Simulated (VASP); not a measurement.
Runs of VASP 6.6.1 on Ni. The structure is that of space group Pm-3m (No. 221), or close to it. The cells are those of the table. This isn't the form of Ni at room conditions, which is fcc.

```csv
spin,cell,k mesh,gap on the mesh (eV),pressure (GPa),moment (μB)
"collinear, ferromagnetic start","a = 3.315 Å, angles 60.0°, 2 atoms",13 × 13 × 13,none,(b),1.17
"collinear, ferromagnetic start","a = 3.188 Å, angles 60.0°, 2 atoms",13 × 13 × 13,none,8.3,(c)
"collinear, ferromagnetic start","a = 3.231 Å, angles 60.0°, 2 atoms",13 × 13 × 13,none,0.8,1.02
"collinear, antiferromagnetic start","a = 3.231 Å, angles 60.0°, 2 atoms",12 × 12 × 12,none,-0.1,(a)
"collinear, ferromagnetic start","a = 3.274 Å, angles 60.0°, 2 atoms",13 × 13 × 13,none,-5.2,1.09
```

Alike in all rows: task single point; level PBEsol; potentials or basis VASP PAW PBE potentials, release 64 (Ni); cutoff (eV) 520; smearing fermi-dirac 0.05 eV.

Task: Fill in the values left out.

Result: (a) 0.00; (b) -9.9; (c) 0.96.

Caveats: the PAW data sets were made with another functional, which shifts forces and pressure a little; the cell stands under tension (at least some runs); the cell stands under pressure (at least some runs); the moments typed at the start vanished in this run (at least some runs).

A gap of «none» marks levels without a gap at the run's occupations.

Timing: 5 timed runs behind this (PBEsol single point; inputs of 2 atoms) needed 26 to 63 s of wall time each (median 30 s), on one MPI rank of Intel Xeon 6975P-C (Granite Rapids). Launch command: `mpirun -np 1 vasp_std > vasp.out`. The hosts were shared, so the times are rough.
